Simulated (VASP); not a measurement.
# Al (P6_3/mmc) in VASP: notebook

Runs on Al. Level: PBEsol. Tasks: elastic constants, vibrations by perturbation theory.

All numbers are computed with VASP 6.6.1; they aren't measurements. Logs are shortened: lines on timing, memory, paths and dates and some standing lists are left out, and cuts for length are marked.

**1. The cell of the first run**

Symmetry: P6_3/mmc, No. 194, hexagonal system. Conventional cell: a = 2.673 Å, b = 2.673 Å, c = 4.378 Å, α = 90.00°, β = 90.00°, γ = 120.00°. Al (site symmetry -6m2) has 12 Al at 2.67 to 2.68 Å within 3.5 Å.

This isn't the form of Al at room conditions, which is fcc.

**2. Elastic constants, PBEsol**

INCAR

```
  ALGO = Normal
  EDIFF = 1E-8
  ENCUT = 600
  GGA = PS
  IBRION = 6
  ISIF = 3
  ISMEAR = -1
  LASPH = True
  LCHARG = True
  LREAL = False
  LWAVE = False
  NBANDS = 10
  NELM = 80
  NFREE = 2
  NSW = 1
  POTIM = 0.015
  PREC = Accurate
  SIGMA = 0.15
```

KPOINTS

```
k-points
0
Gamma
  18 18 10
```

POSCAR

```
Al
1.0
    2.6730348590      0.0000000000      0.0000000000
   -1.3365174295      2.3149160931      0.0000000000
    0.0000000000      0.0000000000      4.3784717324
Al
2
Direct
    0.6666666667      0.3333333333      0.7500000000
    0.3333333333      0.6666666667      0.2500000000
```

Potentials or basis: VASP PAW PBE potentials, release 64 (Al).

Run with:

```bash
cat potpaw_PBE.64/Al/POTCAR > POTCAR
mpirun -np 1 vasp_std > vasp.out
```

OUTCAR:

```text
EDIFF = 1E-8
   ENCUT = 600
   GGA = PS
   IBRION = 6
   ISIF = 3
   ISMEAR = -1
   LASPH = True
   LREAL = False
   NELM = 80
   NFREE = 2
   NSW = 1
   POTIM = 0.015
   PREC = Accurate

 ion  position               nearest neighbor table
   1  0.667  0.333  0.750-   2 2.68   2 2.68   2 2.68   2 2.68   2 2.68   2 2.68
   2  0.333  0.667  0.250-   1 2.68   1 2.68   1 2.68   1 2.68   1 2.68   1 2.68

  LATTYP: Found a hexagonal cell.
 ALAT       =     2.6730348590
 C/A-ratio  =     1.6380152012

  Lattice vectors:

 A1 = (   2.6730348590,   0.0000000000,   0.0000000000)
 A2 = (  -1.3365174295,   2.3149160931,   0.0000000000)
 A3 = (   0.0000000000,   0.0000000000,   4.3784717324)

Analysis of symmetry for initial positions (statically):
=====================================================================
 Subroutine PRICEL returns:
 Original cell was already a primitive cell.

 Routine SETGRP: Setting up the symmetry group for a
 hexagonal supercell.

 Subroutine GETGRP returns: Found 24 space group operations
 (whereof 12 operations were pure point group operations)
 out of a pool of 24 trial point group operations.

The static configuration has the point symmetry D_3d.
 The point group associated with its full space group is D_6h.

Analysis of symmetry for dynamics (positions and initial velocities):
=====================================================================
 Subroutine PRICEL returns:
 Original cell was already a primitive cell.

 Routine SETGRP: Setting up the symmetry group for a
 hexagonal supercell.

 Subroutine GETGRP returns: Found 24 space group operations
 (whereof 12 operations were pure point group operations)
 out of a pool of 24 trial point group operations.

The dynamic configuration has the point symmetry D_3d.
 The point group associated with its full space group is D_6h.

 Subroutine INISYM returns: Found 24 space group operations
 (whereof 12 operations are pure point group operations),
 and found     1 'primitive' translations

----------------------------------------------------------------------------------------

                                     Primitive cell

  volume of cell :      27.0933

  direct lattice vectors                    reciprocal lattice vectors
     2.673034859  0.000000000  0.000000000     0.374106606  0.215990550  0.000000000
    -1.336517429  2.314916093  0.000000000     0.000000000  0.431981100  0.000000000
     0.000000000  0.000000000  4.378471732     0.000000000  0.000000000  0.228390192

  length of vectors
     2.673034859  2.673034859  4.378471732     0.431981100  0.431981100  0.228390192

  position of ions in fractional coordinates (direct lattice)
     0.666666667  0.333333333  0.750000000
     0.333333333  0.666666667  0.250000000

  ion indices of the primitive-cell ions
   primitive index   ion index
                 1           1
                 2           2

----------------------------------------------------------------------------------------

 KPOINTS: k-points

Automatic generation of k-mesh.
 Grid dimensions read from file:
 generate k-points for:   18   18   10

 Generating k-lattice:

  Cartesian coordinates                     Fractional coordinates (reciprocal lattice)
     0.020783700  0.011999475  0.000000000     0.055555556  0.000000000  0.000000000
     0.000000000  0.023998950  0.000000000     0.000000000  0.055555556  0.000000000
     0.000000000  0.000000000  0.022839019     0.000000000  0.000000000  0.100000000

  Length of vectors
     0.023998950  0.023998950  0.022839019

  Shift w.r.t. Gamma in fractional coordinates (k-lattice)
     0.000000000  0.000000000  0.000000000

[... 106 lines left out ...]
  -------------------------------------------------------------------------------------
  Total        3.7462279      3.7462279      3.7457114      0.0000000     -0.0000000      0.0000000
  in kB      221.5349992    221.5349992    221.5044582      0.0000000     -0.0000000      0.0000000
  external PRESSURE =     221.5248189 kB  Pullay stress =       0.0000000 kB
[... 89 lines left out ...]
  FREE ENERGIE OF THE ION-ELECTRON SYSTEM (eV)
  ---------------------------------------------------
  free  energy   TOTEN  =        -7.7586869740 eV

  energy  without entropy=       -7.7032143470  energy(sigma->0) =       -7.73095066

 E-fermi :   9.9882     XC(G=0): -10.9425

 val. band max:        9.9794573540   @ k =   0.2778   0.1667   0.4000
 cond. band min:       9.9895986699   @ k =   0.2778   0.2222   0.5000
 fundamental gap:      0.0101413160
 Fermi energy:         9.9882068788

 k-point     1 :       0.0000    0.0000    0.0000
  band No.  band energies     occupation
      1      -2.4666      2.00000
      2       4.5310      2.00000
      3       5.1034      2.00000
      4      22.2299      0.00000
      5      22.2299      0.00000
      6      22.4393      0.00000
      7      22.4393      0.00000
      8      22.7679      0.00000
      9      26.0879      0.00000
     10      26.1837      0.00000
[... 287 lines left out ...]
 k-point    24 :       0.3889    0.1111    0.0000
  band No.  band energies     occupation
      1       3.0918      2.00000
      2       5.9202      2.00000
      3       9.7421      1.67525
      4      10.5102      0.05979
      5      12.4517      0.00000
      6      12.6349      0.00000
      7      15.0187      0.00000
      8      19.7214      0.00000
      9      20.7674      0.00000
     10      22.0967      0.00000

 [... further k-points ...]

[... ionic steps 4 to 14 ...]

--------------------------------------- Ionic step       15  -------------------------------------------

 number of electron       6.0000000 magnetization

------------------------ aborting loop because EDIFF is reached ----------------------------------------
[... 67 lines left out ...]
--------------------------------------- Ionic step       17  -------------------------------------------

 number of electron       6.0000000 magnetization

 Free energy of the ion-electron system (eV)
  ---------------------------------------------------
  ext. energy  EPLUGINS =         0.00000000
  ---------------------------------------------------
  free energy    TOTEN  =        -7.81883310 eV

  energy without entropy =       -7.76253562  energy(sigma->0) =       -7.79068436

 E-fermi :  10.1713     XC(G=0): -11.0003

 val. band max:       10.1679231681   @ k =  -0.1111   0.3889   0.3000
 cond. band min:      10.1758299590   @ k =   0.5000   0.0000   0.1000
 fundamental gap:      0.0079067909
 Fermi energy:        10.1712933981

 k-point     1 :       0.0000    0.0000    0.0000
  band No.  band energies     occupation
      1      -2.4011      2.00000
      2       4.7421      2.00000
      3       5.4523      2.00000
      4      22.2871      0.00000
      5      22.2871      0.00000
      6      22.4846      0.00000
      7      22.4846      0.00000
      8      23.2517      0.00000
      9      26.3015      0.00000
     10      27.0730      0.00000
[... 328 lines left out ...]
  FREE ENERGIE OF THE ION-ELECTRON SYSTEM (eV)
  ---------------------------------------------------
  free  energy   TOTEN  =        -7.8188330996 eV

  energy  without entropy=       -7.7625356180  energy(sigma->0) =       -7.79068436

 INTERNAL STRAIN TENSORS FROM STRAINED CELLS
 ============================================

 INTERNAL STRAIN TENSOR FOR ION    1 for displacements in x,y,z  (eV/Angst):
          X           Y           Z          XY          YZ          ZX
  --------------------------------------------------------------------------------
  x    -0.00000     0.00000    -0.00000     1.27991    -0.00000    -0.00000
  y     1.28174    -1.28921    -0.00000     0.00000    -0.00000    -0.00000
  z     0.00000     0.00000     0.00000     0.00000    -0.00224     0.00000

 INTERNAL STRAIN TENSORS FROM DISPLACED ATOMS
 ============================================

 INTERNAL STRAIN TENSOR FOR ION    1 for displacements in x,y,z  (eV/Angst):
          X           Y           Z          XY          YZ          ZX
  --------------------------------------------------------------------------------
  x     0.00000    -0.00000     0.00000     1.27070     0.00000     0.00000
  y     1.27070    -1.27070     0.00000     0.00000     0.00000     0.00000
  z    -0.00000    -0.00000     0.00000     0.00000    -0.00000     0.00000

 INTERNAL STRAIN TENSOR FOR ION    2 for displacements in x,y,z  (eV/Angst):
          X           Y           Z          XY          YZ          ZX
  --------------------------------------------------------------------------------
  x     0.00000     0.00000     0.00000    -1.27070     0.00000     0.00000
  y    -1.27070     1.27070    -0.00000     0.00000     0.00000     0.00000
  z     0.00000     0.00000    -0.00000    -0.00000     0.00000     0.00000

 Eigenvectors and eigenvalues of the dynamical matrix
 ----------------------------------------------------

   1 f  =   13.195074 THz    82.907095 2PiTHz  440.140293 cm-1    54.570417 meV
             X         Y         Z           dx          dy          dz
      1.336517  0.771639  3.283854     0.000000   -0.000000    0.707107
     -0.000000  1.543277  1.094618    -0.000000    0.000000   -0.707107
[... 16 lines left out ...]
   5 f  =    0.000000 THz     0.000000 2PiTHz    0.000001 cm-1     0.000000 meV
             X         Y         Z           dx          dy          dz
      1.336517  0.771639  3.283854    -0.646648   -0.268909    0.097646
     -0.000000  1.543277  1.094618    -0.646648   -0.268909    0.097646

   6 f/i=    0.000000 THz     0.000001 2PiTHz    0.000003 cm-1     0.000000 meV
             X         Y         Z           dx          dy          dz
      1.336517  0.771639  3.283854     0.284198   -0.631502    0.142956
     -0.000000  1.543277  1.094618     0.284198   -0.631502    0.142956

--------------------------------------------------------------------------------------------------------

 ELASTIC MODULI CONTR FROM IONIC RELAXATION (kBar)
 Direction    XX          YY          ZZ          XY          YZ          ZX
 --------------------------------------------------------------------------------
 XX         -46.1899     46.1899     -0.0000      0.0000     -0.0000      0.0000
 YY          46.1899    -46.1899      0.0000      0.0000     -0.0000      0.0000
 ZZ          -0.0000      0.0000     -0.0000     -0.0000      0.0000      0.0000
 XY           0.0000      0.0000     -0.0000    -46.1899      0.0000      0.0000
 YZ          -0.0000     -0.0000      0.0000      0.0000     -0.0000      0.0000
 ZX           0.0000      0.0000      0.0000      0.0000      0.0000      0.0000
 --------------------------------------------------------------------------------

 TOTAL ELASTIC MODULI (kBar)
 Direction    XX          YY          ZZ          XY          YZ          ZX
 --------------------------------------------------------------------------------
 XX        2285.2140   1074.4461    954.7279      0.0000     -0.0000     -0.0000
 YY        1074.4461   2285.2140    954.7279      0.0000     -0.0000     -0.0000
 ZZ         954.7279    954.7279   2337.6888     -0.0000     -0.0000      0.0000
 XY           0.0000      0.0000     -0.0000    605.3839      0.0000      0.0000
 YZ          -0.0000      0.0000     -0.0000      0.0000    346.4004      0.0000
 ZX          -0.0000      0.0000      0.0000      0.0000      0.0000    346.4004
 --------------------------------------------------------------------------------
```

It took 33 min on 1 thread of Intel Xeon 8259CL, shared host; peak memory 0.63 GiB.

Results:

| Quantity | Value |
| --- | --- |
| Voigt bulk modulus | 165 GPa |
| Highest phonon frequency at Γ | 440 cm⁻¹ |

Phonon frequencies in cm⁻¹ (negative: imaginary):
| q point | frequencies |
| --- | --- |
| (0.000, 0.000, 0.000) | 0 0 0 204 204 440 |

Elastic tensor in Voigt notation (GPa, in the Cartesian axes of the cell as first typed):
```
251 130 118   0   0   0
130 251 118   0   0   0
118 118 256   0   0   0
  0   0   0  35   0   0
  0   0   0   0  35   0
  0   0   0   0   0  61
```

Clamped-ion elastic tensor (GPa):
```
255 125 118   0   0   0
125 255 118   0   0   0
118 118 256   0   0   0
  0   0   0  35   0   0
  0   0   0   0  35   0
  0   0   0   0   0  65
```

Note on the elastic constants: the cell is under a pressure of 22.2 GPa, the mean of the first three numbers on the first "in kB" line of OUTCAR. By the convention of its IBRION = 6 tables, VASP leaves the pressure out of the nine constants of the upper-left block (C11, C12, …, C33). The slopes of stress against strain, which give the moduli and decide stability, include it. So 22.2 GPa was added to those nine, and the others, such as C44, are unchanged. That makes C11 251 GPa in place of 229, and the Voigt bulk modulus 165 GPa in place of 143. The table in the OUTCAR excerpt is as VASP printed it.

Caveat: the cell is under stress, which shifts elastic constants; the PAW data sets were made with another functional, which shifts forces and pressure a little.

**3. Vibrations by perturbation theory, PBEsol (16.66 Å³/atom)**

This run uses another cell than the first one, of 16.66 Å³/atom.

INCAR

```
SYSTEM = Al
ALGO = Normal
EDIFF = 1E-8
ENCUT = 520
GGA = PS
IBRION = 8
ISIF = 2
ISMEAR = -1
LASPH = .TRUE.
LCHARG = .FALSE.
LREAL = .FALSE.
LWAVE = .FALSE.
NELM = 100
NSW = 1
PREC = Accurate
SIGMA = 0.15
```

KPOINTS

```
k-points
0
G
  18 18 10
  0 0 0
```

POSCAR

```
Al
1.0
    2.8583478383      0.0000000000      0.0000000000
   -1.4291739191      2.4754018408      0.0000000000
    0.0000000000      0.0000000000      4.7087284405
Al
2
Direct
    0.6666666667      0.3333333333      0.7500000000
    0.3333333333      0.6666666667      0.2500000000
```

Potentials or basis: VASP PAW PBE potentials, release 64 (Al).

Run with:

```bash
cat potpaw_PBE.64/Al/POTCAR > POTCAR
mpirun -np 1 vasp_std > vasp.out
```

OUTCAR:

```text
SYSTEM = Al
   EDIFF = 1E-8
   ENCUT = 520
   GGA = PS
   IBRION = 8
   ISIF = 2
   ISMEAR = -1
   LASPH = .TRUE.
   LREAL = .FALSE.
   NELM = 100
   NSW = 1
   PREC = Accurate

 ion  position               nearest neighbor table
   1  0.667  0.333  0.750-   2 2.88   2 2.88   2 2.88   2 2.88   2 2.88   2 2.88
   2  0.333  0.667  0.250-   1 2.88   1 2.88   1 2.88   1 2.88   1 2.88   1 2.88

  LATTYP: Found a hexagonal cell.
 ALAT       =     2.8583478383
 C/A-ratio  =     1.6473601909
[... 504 lines left out ...]
  2X     0.970049    0.000000    0.000000   -0.970049   -0.000000    0.000000
  2Y     0.000000    0.970049    0.000000   -0.000000   -0.970049    0.000000
  2Z     0.000000    0.000000    4.500293    0.000000    0.000000   -4.500293

 Eigenvectors and eigenvalues of the dynamical matrix
 ----------------------------------------------------

   1 f  =    9.029362 THz    56.733158 2PiTHz  301.187113 cm-1    37.342426 meV
             X         Y         Z           dx          dy          dz
      1.429174  0.825134  3.531546     0.000000    0.000000   -0.707107
     -0.000000  1.650268  1.177182     0.000000    0.000000    0.707107
[... 16 lines left out ...]
   5 f  =    0.000000 THz     0.000000 2PiTHz    0.000000 cm-1     0.000000 meV
             X         Y         Z           dx          dy          dz
      1.429174  0.825134  3.531546     0.000000    0.000000    0.707107
     -0.000000  1.650268  1.177182     0.000000    0.000000    0.707107

   6 f/i=    0.000000 THz     0.000000 2PiTHz    0.000001 cm-1     0.000000 meV
             X         Y         Z           dx          dy          dz
      1.429174  0.825134  3.531546    -0.092067   -0.701088    0.000000
     -0.000000  1.650268  1.177182    -0.092067   -0.701088    0.000000

--------------------------------------------------------------------------------------------------------

 ELASTIC MODULI CONTR FROM IONIC RELAXATION (kBar)
 Direction    XX          YY          ZZ          XY          YZ          ZX
 --------------------------------------------------------------------------------
 XX          -1.2324      1.2324     -0.0000     -0.0000      0.0000      0.0000
 YY           1.2324     -1.2324      0.0000     -0.0000      0.0000      0.0000
 ZZ          -0.0000      0.0000     -0.0000     -0.0000     -0.0000     -0.0000
 XY          -0.0000     -0.0000     -0.0000     -1.2324     -0.0000     -0.0000
 YZ           0.0000      0.0000     -0.0000     -0.0000     -0.0000     -0.0000
 ZX           0.0000      0.0000     -0.0000     -0.0000     -0.0000     -0.0000
 --------------------------------------------------------------------------------
```

stdout:

```text
POSCAR found type information on POSCAR Al
 POSCAR found :  1 types and       2 ions
 scaLAPACK will be used
 -----------------------------------------------------------------------------
|                                                                             |
|                                                                             |
|     You enforced a specific xc type in the INCAR file but a different       |
|     I HOPE YOU KNOW WHAT YOU ARE DOING!                                     |
|                                                                             |
 -----------------------------------------------------------------------------

 LDA part: xc-table for (Slater+PW92), standard interpolation
 POSCAR, INCAR and KPOINTS ok, starting setup
 FFT: planning ... GRIDC
 FFT: planning ... GRID_SOFT
 FFT: planning ... GRID
 WAVECAR not read
 entering main loop
 Linear response reoptimize wavefunctions to high precision
 Linear response DOF=           2
 Linear response progress:
 first order change of Fermi-energy  -0.90138E-06
 force on displaced ion       1 direction 1 :  -0.970  -0.000   0.000
 Linear response progress:
 first order change of Fermi-energy  -0.46577E-05
 force on displaced ion       1 direction 3 :   0.000   0.000  -4.500
 Linear response finished
```

It took 7.4 min on 1 thread of AMD EPYC 7R43 (Zen 3), shared host; peak memory 0.5 GiB.

Results:

```
Highest phonon frequency at Γ : 301 cm⁻¹
```

Phonon frequencies in cm⁻¹ (negative: imaginary):
```
              q point        frequencies
(0.000, 0.000, 0.000)  0 0 0 140 140 301
```

Caveat: the cell stands under pressure or tension, which shifts response properties; the PAW data sets were made with another functional, which shifts forces and pressure a little.
